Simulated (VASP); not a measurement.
# HoAlTe3 (R-3m) in VASP: single point with PBE

Aim: the single point of HoAlTe3 with PBE.

Program: VASP 6.6.1. These are calculated values, not measurements. Logs are shortened: lines on timing, memory, paths and dates and some standing lists are left out, and cuts for length are marked.

## (1) The cell of the first run

Symmetry: R-3m, No. 166, trigonal system. The conventional cell has a = 7.183 Å, b = 7.183 Å, c = 12.743 Å, α = 90.00°, β = 90.00°, γ = 120.00°. Ho (site symmetry -3m) has 6 Te at 2.97 Å within 3.9 Å. Al (site symmetry -3m) has 12 Te at 3.59 to 4.73 Å and 6 Ho at 4.66 Å within 4.8 Å. Within 3.9 Å of Te (site symmetry 2/m) lie 2 Ho at 2.97 Å and 2 Al at 3.59 Å and 4 Te at 3.59 Å.

## (2) Single point, PBE

The input, INCAR:

```
  PREC = Accurate
  ENCUT = 690
  EDIFF = 1E-6
  ISMEAR = 0
  SIGMA = 0.1
  LREAL = False
  LASPH = True
  NELM = 300
  ALGO = All
  ISIF = 2
  LWAVE = False
  LCHARG = True
  GGA = PE
  LVHAR = True
  NBANDS = 29
  GGA_COMPAT = False
  LMAXMIX = 6
  ISEARCH = 1
  KPAR = 4
```

The input, KPOINTS:

```
regular mesh
0
Gamma
  6 6 6
```

The input, POSCAR:

```
HoAlTe3
1.0
    3.5913688517      2.0734777733      4.2476519492
   -3.5913688517      2.0734777733      4.2476519492
    0.0000000000     -4.1469555466      4.2476519492
Ho Al Te
1 1 3
Direct
    0.0000000000      0.0000000000      0.0000000000
    0.5000000000      0.5000000000      0.5000000000
    0.0000000000      0.0000000000      0.5000000000
    0.5000000000      0.0000000000      0.0000000000
    0.0000000000      0.5000000000      0.0000000000
```

Potentials or basis: VASP PAW PBE potentials, release 64 (Ho, Al, Te).

Run with:

```console
$ cat potpaw_PBE.64/Ho/POTCAR potpaw_PBE.64/Al/POTCAR potpaw_PBE.64/Te/POTCAR > POTCAR
$ mpirun -np 4 vasp_std > vasp.out
```

OUTCAR:

```text
PREC = Accurate
   ENCUT = 690
   EDIFF = 1E-6
   ISMEAR = 0
   LREAL = False
   LASPH = True
   NELM = 300
   ISIF = 2
   GGA = PE

 ion  position               nearest neighbor table
   1  0.000  0.000  0.000-   4 2.97   5 2.97   5 2.97   4 2.97   3 2.97   3 2.97
   2  0.500  0.500  0.500-
   3  0.000  0.000  0.500-   1 2.97   1 2.97   4 3.59   5 3.59   5 3.59   4 3.59
   4  0.500  0.000  0.000-   1 2.97   1 2.97   5 3.59   5 3.59   3 3.59   3 3.59
   5  0.000  0.500  0.000-   1 2.97   1 2.97   4 3.59   4 3.59   3 3.59   3 3.59

  LATTYP: Found a trigonal (rhomboedric) cell.
 ALAT       =     5.9363109240
 COS(alpha) =     0.2679904627

  Lattice vectors:

 A1 = (   3.5913688517,   2.0734777733,   4.2476519492)
 A2 = (  -3.5913688517,   2.0734777733,   4.2476519492)
 A3 = (   0.0000000000,  -4.1469555466,   4.2476519492)

Analysis of symmetry for initial positions (statically):
=====================================================================
 Subroutine PRICEL returns:
 Original cell was already a primitive cell.

 Routine SETGRP: Setting up the symmetry group for a
 trigonal (rhombohedral) supercell.

 Subroutine GETGRP returns: Found 12 space group operations
 (whereof 12 operations were pure point group operations)
 out of a pool of 12 trial point group operations.

The static configuration has the point symmetry D_3d.

Analysis of symmetry for dynamics (positions and initial velocities):
=====================================================================
 Subroutine PRICEL returns:
 Original cell was already a primitive cell.

 Routine SETGRP: Setting up the symmetry group for a
 trigonal (rhombohedral) supercell.

 Subroutine GETGRP returns: Found 12 space group operations
 (whereof 12 operations were pure point group operations)
 out of a pool of 12 trial point group operations.

The dynamic configuration has the point symmetry D_3d.

 Subroutine INISYM returns: Found 12 space group operations
 (whereof 12 operations are pure point group operations),
 and found     1 'primitive' translations

----------------------------------------------------------------------------------------

                                     Primitive cell

  volume of cell :     189.7840

  direct lattice vectors                    reciprocal lattice vectors
     3.591368852  2.073477773  4.247651949     0.139222681  0.080380252  0.078474728
    -3.591368852  2.073477773  4.247651949    -0.139222681  0.080380252  0.078474728
     0.000000000 -4.146955547  4.247651949     0.000000000 -0.160760505  0.078474728

  length of vectors
     5.936310924  5.936310924  5.936310924     0.178891651  0.178891651  0.178891651

  position of ions in fractional coordinates (direct lattice)
     0.000000000  0.000000000  0.000000000
     0.500000000  0.500000000  0.500000000
     0.000000000  0.000000000  0.500000000
     0.500000000  1.000000000  0.000000000
     1.000000000  0.500000000  0.000000000

  ion indices of the primitive-cell ions
   primitive index   ion index
                 1           1
                 2           2
                 3           3
                 4           4
                 5           5

----------------------------------------------------------------------------------------

 KPOINTS: regular mesh

Automatic generation of k-mesh.
 Grid dimensions read from file:
 generate k-points for:    6    6    6

 Generating k-lattice:

  Cartesian coordinates                     Fractional coordinates (reciprocal lattice)
     0.023203780  0.013396709  0.013079121     0.166666667 -0.000000000  0.000000000
    -0.023203780  0.013396709  0.013079121    -0.000000000  0.166666667  0.000000000
     0.000000000 -0.026793417  0.013079121     0.000000000  0.000000000  0.166666667

  Length of vectors
     0.029815275  0.029815275  0.029815275

  Shift w.r.t. Gamma in fractional coordinates (k-lattice)
     0.000000000  0.000000000  0.000000000

 Subroutine IBZKPT returns following result:
 ===========================================

 Found     32 irreducible k-points:

 Following reciprocal coordinates:
            Coordinates               Weight
  0.000000  0.000000  0.000000      1.000000
  0.166667  0.000000  0.000000      6.000000
  0.333333  0.000000  0.000000      6.000000
  0.500000  0.000000  0.000000      3.000000
  0.166667  0.166667  0.000000      6.000000
  0.333333  0.166667  0.000000     12.000000
[... 16 lines left out ...]
  0.500000  0.500000  0.166667      6.000000
 -0.333333  0.500000  0.166667     12.000000
 [... further k-points ...]
   k-points           NKPTS =     32   k-points in BZ     NKDIM =     32   number of bands    NBANDS=     29
   number of dos      NEDOS =    301   number of ions     NIONS =      5
   total plane-waves  NPLWV = 157464
   dimension x,y,z NGX =    54 NGY =   54 NGZ =   54
   dimension x,y,z NGXF=   108 NGYF=  108 NGZF=  108
   ions per type =               1   1   3
   NGX,Y,Z   is equivalent  to a cutoff of  15.12, 15.12, 15.12 a.u.
   NGXF,Y,Z  is equivalent  to a cutoff of  30.25, 30.25, 30.25 a.u.
 SYSTEM =  unknown system
   PREC   = accura    normal or accurate (medium, high low for compatibility)
   ISTART =      0    job   : 0-new  1-cont  2-samecut
   ICHARG =      2    charge: 1-file 2-atom 10-const
   ISPIN  =      1    spin polarized calculation?
   LNONCOLLINEAR =      F non collinear calculations
   LSORBIT =      F    spin-orbit coupling
   LASPH  =      T    aspherical Exc in radial PAW
   ENCUT  =  690.0 eV  50.71 Ry    7.12 a.u.  12.71 12.71 12.71*2*pi/ulx,y,z
   NELM   =    300;   NELMIN=  2; NELMDL= -5     # of ELM steps
   EDIFF  = 0.1E-05   stopping-criterion for ELM
   LREAL  =      F    real-space projection
   EDIFFG = 0.1E-04   stopping-criterion for IOM
   NSW    =      0    number of steps for IOM
   IBRION =     -1    ionic relax: 0-MD 1-quasi-New 2-CG
   NFREE  =      0    steps in history (QN), initial steepest desc. (CG)
   ISIF   =      2    stress and relaxation
   ISYM   =      2    0-nonsym 1-usesym 2-fastsym
   POTIM  = 0.5000    time-step for ionic-motion
   TEBEG  =    0.0;   TEEND  =   0.0 temperature during run
   PSTRESS=    0.0 pullay stress
   NELECT =      42.0000    total number of electrons
   NUPDOWN=      -1.0000    fix difference up-down
   EMIN   =  10.00;   EMAX   =-10.00  energy-range for DOS
   EFERMI =   0.00;   METHOD = LEGACY
   ISMEAR =     0;   SIGMA  =   0.10  broadening in eV -4-tet -1-fermi 0-gaus
   EFERMI_NEDOS =   21; number of points for ismear=-14 and -15
   IALGO  =     58    algorithm
   IMIX   =      4    mixing-type and parameters
     AMIX     =   0.40;   BMIX     =  1.00
     AMIX_MAG =   1.60;   BMIX_MAG =  1.00
  volume/ion in A,a.u.               =      37.96       256.15
  Fermi-wavevector in a.u.,A,eV,Ry     =   0.990235  1.871272 13.341389  0.980564
  Thomas-Fermi vector in A             =   2.121890
   LORBIT       =      0    0 simple, 1 ext, 2 COOP (PROOUT), +10 PAW based schemes
   GGA     = PE    functional components
   LHFCALC =     F    Hartree Fock is set to
   AEXX    =    0.0000 exact exchange contribution
   IVDW    =     0    specifies the selected vdW correction
   LEPSILON=     F    determine dielectric tensor
   LRPA    =     F    only Hartree local field effects (RPA)
 non-spin polarized calculation
 Gauss-broadening in eV      SIGMA  =   0.10
  energy-cutoff  :      690.00
  volume of cell :      189.78
 maximum number of plane-waves:      7842
 NGX is ok and might be reduce to    54

 number of electron      42.0000008 magnetization

 Free energy of the ion-electron system (eV)
  ---------------------------------------------------
  ext. energy  EPLUGINS =         0.00000000
  ---------------------------------------------------
  free energy    TOTEN  =       -18.31502423 eV

  energy without entropy =      -18.11179309  energy(sigma->0) =      -18.21340866

 E-fermi :   3.1170     XC(G=0):  -8.2739

 val. band max:        3.1158363492   @ k =   0.5000   0.0000   0.0000
 cond. band min:       3.1206599778   @ k =   0.5000   0.3333   0.1667
 fundamental gap:      0.0048236286
 Fermi energy:         3.1170239475

 k-point     1 :       0.0000    0.0000    0.0000
  band No.  band energies     occupation
      1     -43.2714      2.00000
      2     -18.7137      2.00000
      3     -18.6167      2.00000
      4     -18.6167      2.00000
      5      -8.4589      2.00000
      6      -7.0085      2.00000
[... 21 lines left out ...]
     28       5.3557      0.00000
     29       6.8184      0.00000

 k-point     2 :       0.1667    0.0000    0.0000
  band No.  band energies     occupation
      1     -43.2714      2.00000
      2     -18.7146      2.00000
      3     -18.6176      2.00000
      4     -18.6166      2.00000
      5      -8.3768      2.00000
      6      -7.0692      2.00000
[... 21 lines left out ...]
     28       5.7033      0.00000
     29       7.0898      0.00000

 k-point     3 :       0.3333    0.0000    0.0000
  band No.  band energies     occupation
      1     -43.2715      2.00000
      2     -18.7167      2.00000
      3     -18.6193      2.00000
      4     -18.6163      2.00000
      5      -8.1779      2.00000
      6      -7.2256      2.00000
[... 21 lines left out ...]
     28       6.3428      0.00000
     29       6.4287      0.00000

 k-point     4 :       0.5000    0.0000    0.0000
  band No.  band energies     occupation
      1     -43.2715      2.00000
      2     -18.7177      2.00000
      3     -18.6201      2.00000
      4     -18.6161      2.00000
      5      -8.0438      2.00000
      6      -7.3385      2.00000
[... 597 lines left out ...]
     28       6.4442      0.00000
     29       6.6737      0.00000

 k-point    23 :       0.5000    0.5000    0.1667
  band No.  band energies     occupation
      1     -43.2716      2.00000
      2     -18.7227      2.00000
      3     -18.6213      2.00000
      4     -18.6183      2.00000
      5      -7.8160      2.00000
      6      -7.3236      2.00000
[... 21 lines left out ...]
     28       6.9984      0.00000
     29       7.1993      0.00000

 k-point    24 :      -0.3333    0.5000    0.1667
  band No.  band energies     occupation
      1     -43.2716      2.00000
      2     -18.7216      2.00000
      3     -18.6208      2.00000
      4     -18.6182      2.00000
      5      -7.6642      2.00000
      6      -7.5528      2.00000
[... 21 lines left out ...]
     28       6.9611      0.00000
     29       7.2243      0.00000

 [... further k-points ...]

------------------------ aborting loop because EDIFF is reached ----------------------------------------

  FORCE on cell =-STRESS in cart. coord.  units (eV):
  Direction    XX          YY          ZZ          XY          YZ          ZX
  --------------------------------------------------------------------------------------
  -------------------------------------------------------------------------------------
  Total       -1.1902351     -1.1902351      1.7172564      0.0000000      0.0000000      0.0000000
  in kB      -10.0480957    -10.0480957     14.4972679      0.0000000      0.0000000      0.0000000
  external PRESSURE =      -1.8663078 kB  Pullay stress =       0.0000000 kB

 VOLUME and BASIS-vectors are now :
 -----------------------------------------------------------------------------
  energy-cutoff  :      690.00
  volume of cell :      189.78
      direct lattice vectors                 reciprocal lattice vectors
     3.591368852  2.073477773  4.247651949     0.139222681  0.080380252  0.078474728
    -3.591368852  2.073477773  4.247651949    -0.139222681  0.080380252  0.078474728
     0.000000000 -4.146955547  4.247651949     0.000000000 -0.160760505  0.078474728

 POSITION                                       TOTAL-FORCE (eV/Angst)
 -----------------------------------------------------------------------------------
      0.00000      0.00000      0.00000        -0.000000      0.000000      0.000000
      0.00000      0.00000      6.37148         0.000000     -0.000000     -0.000000
      0.00000     -2.07348      2.12383        -0.000000      0.000000     -0.000000
      1.79568      1.03674      2.12383        -0.000000     -0.000000     -0.000000
     -1.79568      1.03674      2.12383        -0.000000      0.000000      0.000000
 -----------------------------------------------------------------------------------
    total drift:                                0.000000     -0.000000     -0.000000

  FREE ENERGIE OF THE ION-ELECTRON SYSTEM (eV)
  ---------------------------------------------------
  free  energy   TOTEN  =       -18.3150242266 eV

  energy  without entropy=      -18.1117938625  energy(sigma->0) =      -18.21340904
```

It took 7.5 min on 4 MPI ranks of AMD EPYC 7R13 (Zen 3), shared host; peak memory 0.82 GiB.

Results:

- Free energy: -18.3150 eV
- Pressure: -0.2 GPa
- Band gap on the k mesh: zero (bands 21 and 22 overlap by 0.06 eV)

Levels at points of the mesh, in eV from the Fermi level:
```csv
k point,band 18,band 19,band 20,band 21,band 22,band 23,band 24,band 25
"(0.00, 0.00, 0.00)",-0.06,-0.03,-0.03,0.01,0.53,2.11,1.17,1.17
"(0.50, 0.00, 0.00)",-0.09,-0.09,-0.06,-0.02,0.00,0.10,0.86,1.16
"(0.50, 0.50, 0.00)",-0.12,-0.11,-0.09,-0.07,-0.04,0.02,0.87,1.66
"(0.50, 0.50, 0.50)",-0.12,-0.12,-0.07,-0.05,0.65,0.84,0.84,2.35
```

Caveat: spin-orbit coupling is left out, which moves the levels of the heavy elements; semilocal functionals describe open f shells poorly, which spoils levels, moments and volumes.
